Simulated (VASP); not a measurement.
Input of a VASP 6.6.1 run:

Contents of INCAR:

```
SYSTEM = ScSbS3
PREC     = Accurate       ! precision mode
ENCUT    = 600            ! plane-wave cutoff, eV
EDIFF    = 1E-6           ! SCF threshold, eV
ISMEAR   = 0              ! smearing method
SIGMA    = 0.1            ! smearing width, eV
LREAL    = .FALSE.        ! projectors in reciprocal space
LASPH    = .TRUE.         ! aspherical terms in the spheres
NELM     = 60             ! most SCF steps
ALGO     = Normal         ! electronic algorithm
ISIF     = 3              ! what is computed and relaxed
LWAVE    = .FALSE.        ! write WAVECAR
LCHARG   = .FALSE.        ! write CHGCAR
GGA      = PE             ! functional
IBRION   = 2              ! ionic algorithm
NSW      = 90             ! ionic steps
EDIFFG   = -0.04          ! ionic threshold
```

Contents of KPOINTS:

```
regular mesh
0
G
  6 6 4
  0 0 0
```

Contents of POSCAR:

```
ScSbS3
1.0
    4.6678943900      0.0000000000      0.0000000000
   -2.3339471900      4.0425151200      0.0000000000
    0.0000000000      0.0000000000      5.7627268100
Sc Sb S
1 1 3
Direct
    0.3333333300      0.6666666700      0.5000000000
    0.6666666700      0.3333333300      0.0000000000
    0.0000000000      0.0000000000      0.7552470000
    0.0000000000      0.0000000000      0.2447530000
    0.6666666700      0.3333333300      0.5000000000
```

Potentials or basis: VASP PAW PBE potentials, release 64 (Sc_sv, Sb, S).

Launch:

```console
$ cat potpaw_PBE.64/Sc_sv/POTCAR potpaw_PBE.64/Sb/POTCAR potpaw_PBE.64/S/POTCAR > POTCAR
$ mpirun -np 1 vasp_std > vasp.out
```

(1) What does it give for the band gap on the k mesh?

(2) What does it give for the relaxed volume?

Results:

(1) 0.41 eV (least direct gap 0.76 eV).

(2) 23.26 Å³/atom.

Caveat: semilocal functionals underestimate gaps, and a narrow one can read as zero; a cell axis changed by over 15 % at a fixed basis, so the end point is rough; spin-orbit coupling is left out, which moves the levels of the heavy elements.

The PBE cell relaxation behind this (5 atoms in its input) needed 5.7 min (wall time) on one MPI rank of Intel Xeon 6975P-C (Granite Rapids). The host was shared, so the time is rough.
